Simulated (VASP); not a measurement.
# Ho4S (P6/mmm) in VASP: relaxation of cell and atoms with PBE

Aim: the relaxation of cell and atoms of Ho4S with PBE.

Program: VASP 6.6.1. These are calculated values, not measurements. Logs are shortened: lines on timing, memory, paths and dates and some standing lists are left out, and cuts for length are marked.

## (1) The cell of the first run

The structure is hexagonal, space group P6/mmm (No. 191). Conventional cell: a = 5.362 Å, b = 5.362 Å, c = 5.825 Å, α = 90.00°, β = 90.00°, γ = 120.00°. Within 3.5 Å of Ho (site symmetry mmm) lie 2 S at 2.68 Å and 4 Ho at 2.68 Å. Within 3.8 Å of Ho (site symmetry 6/mmm) lie 2 S at 2.91 Å. S (site symmetry 6/mmm) has 8 Ho at 2.68 to 2.91 Å within 3.5 Å.

The cell was generated, and may not be a known phase.

## (2) Relaxation of cell and atoms, PBE

Contents of INCAR:

```
SYSTEM = Ho4S
  PREC = Accurate
  ENCUT = 500
  EDIFF = 1E-7
  ISMEAR = 0
  SIGMA = 0.2
  LREAL = .False.
  LASPH = .True.
  NELM = 200
  ALGO = Normal
  ISIF = 3
  LWAVE = .False.
  LCHARG = .False.
  GGA = PE
  IBRION = 2
  NSW = 36
  EDIFFG = -0.08
  GGA_COMPAT = .False.
  NELMIN = 4
  LMAXMIX = 6
```

Contents of KPOINTS:

```
regular mesh
0
Gamma
  4 4 3
  0 0 0
```

Contents of POSCAR:

```
Ho4S
1.0
    5.3623565500      0.0000000000      0.0000000000
   -2.6811782800      4.6439370000      0.0000000000
    0.0000000000      0.0000000000      5.8249049800
Ho S
4 1
Direct
    0.5000000000      0.0000000000      0.5000000000
    0.0000000000      0.5000000000      0.5000000000
    0.5000000000      0.5000000000      0.5000000000
    0.0000000000      0.0000000000      0.0000000000
    0.0000000000      0.0000000000      0.5000000000
```

Potentials or basis: VASP PAW PBE potentials, release 64 (Ho_3, S), 4f in core.

The run is started by

```sh
$ cat potpaw_PBE.64/Ho_3/POTCAR potpaw_PBE.64/S/POTCAR > POTCAR
$ mpirun -np 1 vasp_std > vasp.out
```

OUTCAR:

```text
SYSTEM = Ho4S
   PREC = Accurate
   ENCUT = 500
   EDIFF = 1E-7
   ISMEAR = 0
   LREAL = .False.
   LASPH = .True.
   NELM = 200
   ISIF = 3
   GGA = PE
   IBRION = 2
   NSW = 36
   EDIFFG = -0.08
   NELMIN = 4

 ion  position               nearest neighbor table
   1  0.500  0.000  0.500-   5 2.68   5 2.68   2 2.68   2 2.68   3 2.68   3 2.68
   2  0.000  0.500  0.500-   3 2.68   3 2.68   1 2.68   1 2.68   5 2.68   5 2.68
   3  0.500  0.500  0.500-   2 2.68   2 2.68   5 2.68   5 2.68   1 2.68   1 2.68
   4  0.000  0.000  0.000-   5 2.91   5 2.91
   5  0.000  0.000  0.500-   1 2.68   1 2.68   3 2.68   3 2.68   2 2.68   2 2.68   4 2.91   4 2.91

  LATTYP: Found a hexagonal cell.
 ALAT       =     5.3623565500
 C/A-ratio  =     1.0862584249

  Lattice vectors:

 A1 = (   5.3623565500,   0.0000000000,   0.0000000000)
 A2 = (  -2.6811782800,   4.6439370000,   0.0000000000)
 A3 = (   0.0000000000,   0.0000000000,   5.8249049800)

Analysis of symmetry for initial positions (statically):
=====================================================================
 Subroutine PRICEL returns:
 Original cell was already a primitive cell.

 Routine SETGRP: Setting up the symmetry group for a
 hexagonal supercell.

 Subroutine GETGRP returns: Found 24 space group operations
 (whereof 24 operations were pure point group operations)
 out of a pool of 24 trial point group operations.

The static configuration has the point symmetry D_6h.

Analysis of symmetry for dynamics (positions and initial velocities):
=====================================================================
 Subroutine PRICEL returns:
 Original cell was already a primitive cell.

 Routine SETGRP: Setting up the symmetry group for a
 hexagonal supercell.

 Subroutine GETGRP returns: Found 24 space group operations
 (whereof 24 operations were pure point group operations)
 out of a pool of 24 trial point group operations.

The dynamic configuration has the point symmetry D_6h.

 Subroutine INISYM returns: Found 24 space group operations
 (whereof 24 operations are pure point group operations),
 and found     1 'primitive' translations

----------------------------------------------------------------------------------------

                                     Primitive cell

  volume of cell :     145.0544

  direct lattice vectors                    reciprocal lattice vectors
     5.362356550  0.000000000  0.000000000     0.186485175  0.107667266  0.000000000
    -2.681178280  4.643937000  0.000000000     0.000000000  0.215334532  0.000000000
[... 64 lines left out ...]
 SYSTEM =  Ho4S
   PREC   = accura    normal or accurate (medium, high low for compatibility)
   ISTART =      0    job   : 0-new  1-cont  2-samecut
   ICHARG =      2    charge: 1-file 2-atom 10-const
   ISPIN  =      1    spin polarized calculation?
   LNONCOLLINEAR =      F non collinear calculations
   LSORBIT =      F    spin-orbit coupling
   LASPH  =      T    aspherical Exc in radial PAW
   ENCUT  =  500.0 eV  36.75 Ry    6.06 a.u.   9.78  9.78 10.62*2*pi/ulx,y,z
   NELM   =    200;   NELMIN=  4; NELMDL= -5     # of ELM steps
   EDIFF  = 0.1E-06   stopping-criterion for ELM
   LREAL  =      F    real-space projection
   EDIFFG = -.8E-01   stopping-criterion for IOM
   NSW    =     36    number of steps for IOM
   IBRION =      2    ionic relax: 0-MD 1-quasi-New 2-CG
   NFREE  =      1    steps in history (QN), initial steepest desc. (CG)
   ISIF   =      3    stress and relaxation
   ISYM   =      2    0-nonsym 1-usesym 2-fastsym
   POTIM  = 0.5000    time-step for ionic-motion
   TEBEG  =    0.0;   TEEND  =   0.0 temperature during run
   PSTRESS=    0.0 pullay stress
   NELECT =      42.0000    total number of electrons
   NUPDOWN=      -1.0000    fix difference up-down
   EMIN   =  10.00;   EMAX   =-10.00  energy-range for DOS
   EFERMI =   0.00;   METHOD = LEGACY
   ISMEAR =     0;   SIGMA  =   0.20  broadening in eV -4-tet -1-fermi 0-gaus
   EFERMI_NEDOS =   21; number of points for ismear=-14 and -15
   IALGO  =     38    algorithm
   IMIX   =      4    mixing-type and parameters
     AMIX     =   0.40;   BMIX     =  1.00
     AMIX_MAG =   1.60;   BMIX_MAG =  1.00
  volume/ion in A,a.u.               =      29.01       195.78
  Fermi-wavevector in a.u.,A,eV,Ry     =   1.083048  2.046664 15.959534  1.172993
  Thomas-Fermi vector in A             =   2.219104
   LORBIT       =      0    0 simple, 1 ext, 2 COOP (PROOUT), +10 PAW based schemes
   GGA     = PE    functional components
   LHFCALC =     F    Hartree Fock is set to
   AEXX    =    0.0000 exact exchange contribution
   IVDW    =     0    specifies the selected vdW correction
   LEPSILON=     F    determine dielectric tensor
   LRPA    =     F    only Hartree local field effects (RPA)
 conjugate gradient relaxation of ions
 non-spin polarized calculation
 Gauss-broadening in eV      SIGMA  =   0.20
  energy-cutoff  :      500.00
  volume of cell :      145.05
 maximum number of plane-waves:      3701
 NGX is ok and might be reduce to    40
   NGX = 19   NGY = 19   NGZ = 21

--------------------------------------- Ionic step        1  -------------------------------------------

 number of electron      41.9999998 magnetization

 Free energy of the ion-electron system (eV)
  ---------------------------------------------------
  ext. energy  EPLUGINS =         0.00000000
  ---------------------------------------------------
  free energy    TOTEN  =       -18.98779191 eV

  energy without entropy =      -18.86190471  energy(sigma->0) =      -18.92484831

------------------------ aborting loop because EDIFF is reached ----------------------------------------

  FORCE on cell =-STRESS in cart. coord.  units (eV):
  Direction    XX          YY          ZZ          XY          YZ          ZX
  --------------------------------------------------------------------------------------
  -------------------------------------------------------------------------------------
  Total       17.5034491     17.5034492     -6.7610919     -0.0000000      0.0000000      0.0000000
  in kB      193.3318324    193.3318327    -74.6786688     -0.0000002      0.0000000      0.0000000
  external PRESSURE =     103.9949988 kB  Pullay stress =       0.0000000 kB
[... 182 lines left out ...]
--------------------------------------- Ionic step        6  -------------------------------------------

 number of electron      42.0000003 magnetization

 Free energy of the ion-electron system (eV)
  ---------------------------------------------------
  ext. energy  EPLUGINS =         0.00000000
  ---------------------------------------------------
  free energy    TOTEN  =       -21.99640117 eV

  energy without entropy =      -21.86668926  energy(sigma->0) =      -21.93154521

 E-fermi :   2.5275     XC(G=0):  -9.0486

 val. band max:        2.4944409031   @ k =   0.5000   0.0000   0.0000
 cond. band min:       2.5632436362   @ k =   0.2500   0.2500   0.0000
 fundamental gap:      0.0688027332
 Fermi energy:         2.5274770629

 k-point     1 :       0.0000    0.0000    0.0000
  band No.  band energies     occupation
      1     -22.4351      2.00000
      2     -22.1007      2.00000
      3     -22.1007      2.00000
      4     -21.8787      2.00000
      5     -21.7513      2.00000
      6     -21.7385      2.00000
[... 245 lines left out ...]
  FREE ENERGIE OF THE ION-ELECTRON SYSTEM (eV)
  ---------------------------------------------------
  free  energy   TOTEN  =       -21.9964011718 eV

  energy  without entropy=      -21.8666892566  energy(sigma->0) =      -21.93154521

 reached required accuracy - stopping structural energy minimisation
```

It took 89 s on 1 thread of Intel Xeon 6975P-C (Granite Rapids), shared host; peak memory 0.26 GiB.

What came out:

- Free energy: -21.9964 eV
- Relaxed volume: 33.41 Å³/atom
- Relaxed cell: a = 6.229 Å, b = 6.229 Å, c = 4.972 Å, α = 90.00°, β = 90.00°, γ = 120.00°
- Space group after relaxing (to 0.1 Å): P6/mmm (No. 191)
- Energy gained by relaxing: 601.7 meV/atom
- Ionic steps: 6
- Pressure after relaxing: -0.2 GPa
- Band gap on the k mesh: zero (bands 21 and 22 overlap by 1.00 eV)

The path:
| step | energy change (eV) | largest force (eV/Å) | pressure (GPa) | volume (Å³) |
| --- | --- | --- | --- | --- |
| 1 | 0.0000 | 0.0000 | 10.40 | 145.05 |
| 2 | -2.5193 | 0.0000 | -3.53 | 185.26 |
| 3 | -2.5221 | 0.0000 | -3.62 | 186.08 |
| 4 | -2.9750 | 0.0000 | -0.45 | 170.11 |
| 5 | -2.9833 | 0.0000 | -0.96 | 171.70 |
| 6 | -3.0086 | 0.0000 | -0.23 | 167.07 |

Final structure:
```xyz
5
Lattice="6.2292 0.0000 0.0000 -3.1146 5.3946 0.0000 0.0000 0.0000 4.9717" Properties=species:S:1:pos:R:3 pbc="T T T"
Ho    3.1146    0.0000    2.4858
Ho   -1.5573    2.6973    2.4858
Ho    1.5573    2.6973    2.4858
Ho    0.0000    0.0000    0.0000
S     6.2292    0.0000    2.4858
```

Caveat: the volume moved by over 15 % at a fixed basis, so the end points are rough; spin-orbit coupling is left out, which moves the levels of the heavy elements; the 4f electrons are frozen in the core, so they carry no moment and show no levels; the run has no spin polarisation.

The gap in the log of VASP goes by the Fermi energy; the results here count the filled bands.